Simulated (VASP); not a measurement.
A run of VASP 6.6.1 is set up as follows.

Contents of INCAR:

```
SYSTEM = Li
PREC     = Accurate       ! precision mode
ENCUT    = 520            ! plane-wave cutoff, eV
EDIFF    = 1E-8           ! SCF threshold, eV
ISMEAR   = -1             ! smearing method
SIGMA    = 0.03           ! smearing width, eV
LREAL    = .False.        ! projectors in reciprocal space
LASPH    = .True.         ! aspherical terms in the spheres
NELM     = 100            ! most SCF steps
ALGO     = Normal         ! electronic algorithm
ISIF     = 2              ! what is computed and relaxed
LWAVE    = .False.        ! write WAVECAR
LCHARG   = .False.        ! write CHGCAR
GGA      = PE             ! functional
LEFG     = .True.       
NBANDS   = 10             ! bands
```

File KPOINTS:

```
Automatic mesh
0
Gamma
  15 15 8
  0 0 0
```

The input POSCAR:

```
Li
1.0
    3.1110021516      0.0000000000      0.0000000000
   -1.5555010758      2.6942068945      0.0000000000
    0.0000000000      0.0000000000      5.0930000000
Li
2
Direct
    0.3333333333      0.6666666667      0.2500000000
    0.6666666667      0.3333333333      0.7500000000
```

Potentials or basis: VASP PAW PBE potentials, release 64 (Li_sv).

Launch:

```sh
$ cat potpaw_PBE.64/Li_sv/POTCAR > POTCAR
$ mpirun -np 1 vasp_std > vasp.out
```

Task: Predict the band gap on the k mesh.

Result: Zero (bands 3 and 4 overlap by 4.51 eV).

A run of the VASP calculation behind this (2 atoms in its input) took 16 s on one MPI rank of Intel Xeon 6975P-C (Granite Rapids). The host was shared with other jobs.
